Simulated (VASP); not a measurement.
# MgSe (v.bB): single point with PBEsol

MgSe (v.bB):

```
CELL_PARAMETERS angstrom
0.00000 2.96843 2.96843
2.96843 0.00000 2.96843
2.96843 2.96843 0.00000
ATOMIC_POSITIONS crystal
Mg 0.00000 0.00000 0.00000
Se 0.25000 0.25000 0.25000
```

```yaml
Program: VASP 6.6.1
Task: single point
Functional: PBEsol
Potentials_or_basis: VASP PAW PBE potentials, release 64 (Mg, Se)
Cutoff: 600 eV
k_mesh: 8 × 8 × 8
Occupations: gaussian, width 0.02 eV
Spin: no spin polarisation
Dipole_correction: no
Further_INCAR_settings: ALGO = Normal; EDIFF = 1e-06; NBANDS = 11
```

```yaml
Pressure: 0.0 GPa
Band_gap_on_the_k_mesh: 2.52 eV, direct
```

Levels at points of the mesh, in eV from the valence-band top:
```
           k point  band 2  band 3  band 4  band 5  band 6  band 7
(0.00, 0.00, 0.00)    0.00    0.00    0.00    2.52    7.07    7.07
(0.50, 0.00, 0.00)   -3.26   -0.37   -0.37    4.15    6.86    6.86
(0.50, 0.50, 0.00)   -2.98   -1.13   -1.13    3.28    4.82   10.64
```

Run time: 8.9 s on 1 thread of Intel(R) Xeon(R) 6975P-C (Granite Rapids), with other jobs on the host, peak memory 0.2 GiB.

Caveat: the PAW data sets were made with another functional, which shifts forces and pressure a little.
